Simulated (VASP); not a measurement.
A run of VASP 6.6.1 is set up as follows.

The input INCAR:

```
SYSTEM = Si62B
ALGO     = Normal         ! electronic algorithm
EDIFF    = 1E-7           ! SCF threshold, eV
ENCUT    = 520            ! plane-wave cutoff, eV
GGA      = PE             ! functional
ISIF     = 2              ! what is computed and relaxed
ISMEAR   = 0              ! smearing method
LASPH    = .True.         ! aspherical terms in the spheres
LCHARG   = .True.         ! write CHGCAR
LELF     = .True.         ! ELF
LREAL    = Auto         
LVHAR    = .True.       
LWAVE    = .False.        ! write WAVECAR
NBANDS   = 162            ! bands
NELECT   = 252.0        
NELM     = 80             ! most SCF steps
PREC     = Accurate       ! precision mode
SIGMA    = 0.02           ! smearing width, eV
```

File KPOINTS:

```
k-points
0
Gamma
  1 1 1
  0 0 0
```

The input POSCAR:

```
Si62B
1.0
   10.8600000000      0.0000000000      0.0000000000
    0.0000000000     10.8600000000      0.0000000000
    0.0000000000      0.0000000000     10.8600000000
Si B
62 1
Direct
    0.5009633178      0.0007600220     -0.0003646045
    0.6221894341      0.1293205097      0.1251361347
    0.7479524559      0.2565939866      0.0015261858
    0.8802721705      0.3725187138      0.1270312564
    0.7468466588      0.0005830647      0.2499019139
    0.8739877968      0.1236570862      0.3758851660
   -0.0063138916      0.0033971183     -0.0001266020
    0.1261594007      0.1231615928      0.1255845971
    0.2602266640      0.2578680834      0.0156702971
    0.6224438791      0.6033217893      0.1006867106
    0.7519420185      0.7454459563     -0.0011961403
    0.8734285936      0.8733911899      0.1277026035
    0.2513951566     -0.0023764555      0.2497756100
    0.3733375578      0.1282413968      0.3713359306
    0.4886142139      0.2601946201      0.2393456750
    0.6222027842      0.3745149906      0.3701111101
    0.7479103153      0.4981434313      0.2427772271
    0.8709584474      0.6262963431      0.3690202638
    0.4952432876      0.0011845624      0.4984315715
    0.6230160234      0.1281990992      0.6282666144
    0.7467469536      0.2496345647      0.4988651343
    0.8733566804      0.3717543360      0.6261095789
    0.7500791828      0.0015858949      0.7491023567
    0.8709368855      0.1305037504      0.8731528725
    0.0025291714      0.4999755688     -0.0003897454
    0.1316981626      0.6184467765      0.1269938082
    0.2472681500      0.7537823372      0.0041389622
    0.3790138921      0.8723313465      0.1259248273
    0.0034333261      0.2466373394      0.2528703803
    0.1260865464      0.3739709585      0.3763919937
    0.2602072586      0.4838445155      0.2416816487
    0.3764659698      0.6194499271      0.3672835108
    0.5040092829      0.7365779225      0.2375928152
    0.6230177659      0.8713577343      0.3714285508
    0.0007041931     -0.0011674791      0.5006679012
    0.1274172724      0.1242930848      0.6268798254
    0.2513588524      0.2497869925      0.5019146700
    0.3790500860      0.3735803277      0.6271898891
    0.5009771571      0.4999163997      0.4987643844
    0.6298669375      0.6225003442      0.6234433232
    0.7501792274      0.7504651601      0.4978878834
    0.8752126290      0.8737085853      0.6258561358
    0.2531270534      0.0026755550      0.7540269514
    0.3764264145      0.1322056225      0.8800770122
    0.5040023373      0.2620006960      0.7630732646
    0.6226521784      0.3988366428      0.8962305746
    0.7519982059      0.5008671742      0.7539733428
    0.8810831113      0.6274634982      0.8721177609
    0.0040880524      0.7472842604      0.2483685188
    0.1274304432      0.8726229663      0.3752124631
   -0.0063166855      0.4996856517      0.4962424848
    0.1245472786      0.6226663590      0.6205426916
    0.2531182326      0.7454445408      0.4968178742
    0.3734450575      0.8716747603      0.6278071829
    0.0040984641      0.2511702991      0.7522045313
    0.1316326612      0.3725245882      0.8811320193
    0.2472940798      0.4953023234      0.7457942203
    0.3307932930      0.6741590149      0.8253130229
    0.5105653810      0.7527611171      0.7467607882
    0.6298484737      0.8759958539      0.8771332133
    0.0063444338      0.7516971802      0.7478061042
    0.1244599406      0.8790534419      0.8768408739
    0.3456756259      0.3422539658      0.1572892776
```

Potentials or basis: VASP PAW PBE potentials, release 64 (Si, B).

The run is started by

```console
$ cat potpaw_PBE.64/Si/POTCAR potpaw_PBE.64/B/POTCAR > POTCAR
$ mpirun -np 1 vasp_gam > vasp.out
```

(1) Estimate the largest force.

Results:

(1) 0.035 eV/Å.

Caveat: the k points lie up to 0.58 Å⁻¹ apart; the cell carries a net charge on a neutralising background, which shifts energy and pressure.

A run of the PBE single point behind this (63 atoms in its input) needed 4.5 min on one MPI rank of Intel Xeon Platinum 8488C (Sapphire Rapids). The host was shared with other jobs, which can slow a run.
